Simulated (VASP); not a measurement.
Here is a VASP 6.6.1 calculation.

Contents of POSCAR:

```
SiO2
1.0
    4.1667000000      0.0000000000      0.0000000000
    0.0000000000      4.1667000000      0.0000000000
    0.0000000000      0.0000000000      2.6645000000
Si O
2 4
Direct
    0.0000000000      0.0000000000      0.0000000000
    0.5000000000      0.5000000000      0.5000000000
    0.3052552527      0.3052552527      0.0000000000
    0.1947447473      0.8052552527      0.5000000000
    0.6947447473      0.6947447473      0.0000000000
    0.8052552527      0.1947447473      0.5000000000
```

The input INCAR.step1:

```
ALGO = Normal ; EDIFF = 1E-5
ENCUT = 580 ; GGA = PE
GGA_COMPAT = F ; ISMEAR = -1
LASPH = T ; LCHARG = F
LREAL = F ; LWAVE = T
NBANDS = 25 ; NELM = 120
PREC = Accurate ; SIGMA = 0.02
```

INCAR.step2

```
ALGO = Normal ; EDIFF = 1E-8
ENCUT = 580 ; GGA_COMPAT = F
ISIF = 2 ; ISMEAR = -1
ISTART = 1 ; LASPH = T
LCHARG = F ; LEFG = T
LMIXTAU = T ; LREAL = F
LWAVE = F ; METAGGA = R2SCAN
NBANDS = 25 ; NELM = 120
PREC = Accurate ; SIGMA = 0.02
```

The input KPOINTS:

```
k-points
0
Gamma
  7 7 11
```

Potentials or basis: VASP PAW PBE potentials, release 64 (Si, O).

Launch:

```console
$ cat potpaw_PBE.64/Si/POTCAR potpaw_PBE.64/O/POTCAR > POTCAR
$ cp INCAR.step1 INCAR
$ mpirun -np 1 vasp_std > vasp.out
$ cp INCAR.step2 INCAR
$ mpirun -np 1 vasp_std > vasp.out
```

Predict the band gap on the k mesh.

6.66 eV.

Predict the pressure.

3.1 GPa.

Predict the largest force.

0.059 eV/Å.

Forces on the atoms (eV/Å):
```
Si   0.000  0.000  0.000
Si   0.000  0.000  0.000
O    0.041  0.041  0.000
O   -0.041  0.041  0.000
O   -0.041 -0.041  0.000
O    0.041 -0.041  0.000
```

Caveat: the cell stands under pressure; without QUAD_EFG the Cq values of the log hold for a quadrupole moment of 1 mb, not for the nuclei; the PAW data sets were made with another functional, which shifts forces and pressure a little. A k mesh can miss the band edges.

Time and hardware: the VASP run behind this (6 atoms in its input) took 8.6 min (wall time) on one MPI rank of Intel Xeon 8481C. The host was shared with other jobs, which can slow a run.
